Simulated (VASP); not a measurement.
A run of VASP 6.6.1 is set up as follows.

INCAR

```
PREC = Accurate ; ENCUT = 520
EDIFF = 1E-6 ; ISMEAR = -1
SIGMA = 0.05 ; LREAL = Auto
LASPH = T ; NELM = 200
ALGO = Normal ; ISIF = 2
LWAVE = F ; LCHARG = T
ISPIN = 2 ; MAGMOM = 0 0 0 0 0 0 0 0 0.333 0.333 0 0 0 0 0 0 0 0 0 0 0 0 0 0 0 0 0 0 0 0 0 0 0 0 0 0 0 0 0 0.333
LORBIT = 11 ; LMAXMIX = 4
GGA = PS ; LELF = T
LVHAR = T ; ISYM = -1
NBANDS = 188 ; GGA_COMPAT = F
```

KPOINTS

```
explicit points
1
Reciprocal
  0.25000000   0.25000000   0.25000000 1
```

Contents of POSCAR:

```
Ba8Zr8HO23
1.0
    8.3619610000      0.0000000000      0.0000000000
    0.0000000000      8.3619610000      0.0000000000
    0.0000000000      0.0000000000      8.3619610000
Ba Zr O H
8 8 23 1
Direct
    0.9990370000      0.9984600000      0.9984380000
    0.9981430000      0.9976940000      0.4997350000
    0.9967120000      0.5037450000      0.9997640000
    0.9973110000      0.5030100000      0.4998490000
    0.5036810000      0.9963180000      0.9998760000
    0.5030850000      0.9969700000      0.4997650000
    0.5015710000      0.5017250000      0.0012430000
    0.5022890000      0.5020810000      0.4998260000
    0.2501890000      0.2500210000      0.2429610000
    0.2504140000      0.2503260000      0.7566130000
    0.2497370000      0.7507520000      0.2509000000
    0.2508000000      0.7494510000      0.7487540000
    0.7508930000      0.2495590000      0.2509350000
    0.7495820000      0.2505100000      0.7487760000
    0.7497730000      0.7495590000      0.2496000000
    0.7507480000      0.7504690000      0.7499890000
    0.2509330000      0.2510460000      0.9997840000
    0.2502870000      0.7495780000      0.9997230000
    0.2498610000      0.7511900000      0.4997330000
    0.7492100000      0.2504050000      0.9998340000
    0.7510530000      0.2500870000      0.4997980000
    0.7499290000      0.7500020000      0.9997200000
    0.7502100000      0.7503840000      0.4998510000
    0.0015500000      0.2522030000      0.2561490000
    0.0019470000      0.2515990000      0.7426640000
    0.9997540000      0.7498550000      0.2483210000
    0.0000170000      0.7498910000      0.7516740000
    0.4984640000      0.2490860000      0.2588120000
    0.4989170000      0.2474600000      0.7416390000
    0.5003590000      0.7498430000      0.2481200000
    0.5006880000      0.7508960000      0.7508150000
    0.2516360000      0.0014130000      0.2557120000
    0.2501110000      0.0018280000      0.7429670000
    0.2498910000      0.4985590000      0.2579430000
    0.2494270000      0.4989430000      0.7422600000
    0.7506970000      0.9997040000      0.2485020000
    0.7517230000      0.9999570000      0.7517550000
    0.7493290000      0.5002150000      0.2481890000
    0.7492560000      0.5005640000      0.7509270000
    0.2496870000      0.2490680000      0.4997710000
```

Potentials or basis: VASP PAW PBE potentials, release 64 (Ba_sv, Zr_sv, O, H).

The run is started by

```sh
$ cat potpaw_PBE.64/Ba_sv/POTCAR potpaw_PBE.64/Zr_sv/POTCAR potpaw_PBE.64/O/POTCAR potpaw_PBE.64/H/POTCAR > POTCAR
$ mpirun -np 1 vasp_std > vasp.out
```

(1) What does it give for the site moments?

(2) Predict the net moment.

(3) Predict the band gap on the k mesh.

Results:

(1) Ba +0.00, +0.01 (each value once); Zr +0.07, +0.03, +0.01 (each value once); O -0.01, -0.00, +0.00 (each value once); H -0.00 μB.

(2) 0.41 μB per cell.

(3) 3.87 eV.

Caveat: spin-orbit coupling is left out, which moves the levels of the heavy elements.

Cost: the PBEsol single point behind this (40 atoms in its input) took 15 min on one MPI rank of Intel Xeon Platinum 8259CL (Skylake/Cascade Lake). The host was shared, so the time is rough.
